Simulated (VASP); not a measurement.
Here is a VASP 6.6.1 calculation.

INCAR

```
SYSTEM = CsI
PREC = Accurate
ENCUT = 500
EDIFF = 1E-6
ISMEAR = 0
SIGMA = 0.01
LREAL = .False.
LASPH = .True.
NELM = 120
ALGO = Normal
ISIF = 2
LWAVE = .False.
LCHARG = .False.
GGA = PE
NBANDS = 24
GGA_COMPAT = .False.
```

Contents of KPOINTS:

```
Automatic mesh
0
Gamma
  6 6 2
  0 0 0
```

File POSCAR:

```
CsI
1.0
    5.3636200166      0.0000000000      0.0000000000
   -2.6818100083      4.6450311906      0.0000000000
    0.0000000000      0.0000000000      9.4547854576
Cs I
2 2
Direct
    0.0000000000      0.0000000000      0.0000000000
    0.0000000000      0.0000000000      0.5000000000
    0.3333333333      0.6666666667      0.2500000000
    0.6666666667      0.3333333333      0.7500000000
```

Potentials or basis: VASP PAW PBE potentials, release 64 (Cs_sv, I).

Launch:

```bash
$ cat potpaw_PBE.64/Cs_sv/POTCAR potpaw_PBE.64/I/POTCAR > POTCAR
$ mpirun -np 1 vasp_std > vasp.out
```

Problem. What does it give for the band gap on the k mesh?

Solution. 3.87 eV.

Problem. Estimate the pressure.

Solution. 0.3 GPa.

Caveat: spin-orbit coupling is left out, which moves the levels of the heavy elements. A k mesh can miss the band edges.

The PBE single point behind this (4 atoms in its input) needed 58 s of wall time on one MPI rank of AMD EPYC 9R45 (Zen 5). The host was shared with other jobs, which can slow a run.
